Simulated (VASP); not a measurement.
Here is a VASP 6.6.1 calculation.

The input INCAR:

```
SYSTEM = HgPd
ALGO = Normal
EDIFF = 1E-8
ENCUT = 400
GGA = PS
GGA_COMPAT = .False.
ISIF = 2
ISMEAR = -1
LASPH = .True.
LCHARG = .False.
LEFG = .True.
LREAL = .False.
LWAVE = .False.
NBANDS = 18
NELM = 120
PREC = Accurate
SIGMA = 0.05
```

Contents of KPOINTS:

```
k-points
0
Gamma
  11 11 9
  0 0 0
```

POSCAR

```
HgPd
1.0
    2.9693535062      0.0000000000      0.0000000000
    0.0000000000      2.9693535062      0.0000000000
    0.0000000000      0.0000000000      3.6920000000
Hg Pd
1 1
Direct
    0.0000000000      0.0000000000      0.0000000000
    0.5000000000      0.5000000000      0.5000000000
```

Potentials or basis: VASP PAW PBE potentials, release 64 (Hg, Pd).

The run is started by

```console
$ cat potpaw_PBE.64/Hg/POTCAR potpaw_PBE.64/Pd/POTCAR > POTCAR
$ mpirun -np 1 vasp_std > vasp.out
```

Task: Estimate the pressure.

Result: 7.8 GPa.

Task: Estimate the band gap on the k mesh.

Result: Zero (bands 11 and 12 overlap by 3.52 eV).

Electric field gradients, principal values (V/Å²):
```tsv
atom	least	middle	greatest (by size)
1 Hg	42.590	42.590	-85.180
2 Pd	-11.519	-11.519	23.038
```

Caveat: the cell differs from its parent crystal (equal xx and yy strain of -2 %); the cell stands under pressure; without QUAD_EFG the Cq values of the log hold for a quadrupole moment of 1 mb, not for the nuclei; the PAW data sets were made with another functional, which shifts forces and pressure a little; spin-orbit coupling is left out, which moves the levels of the heavy elements.

Run time: the VASP run behind this (2 atoms in its input) needed 16 s of wall time on one MPI rank of Intel Xeon 8481C. The host was shared, so the time is rough.
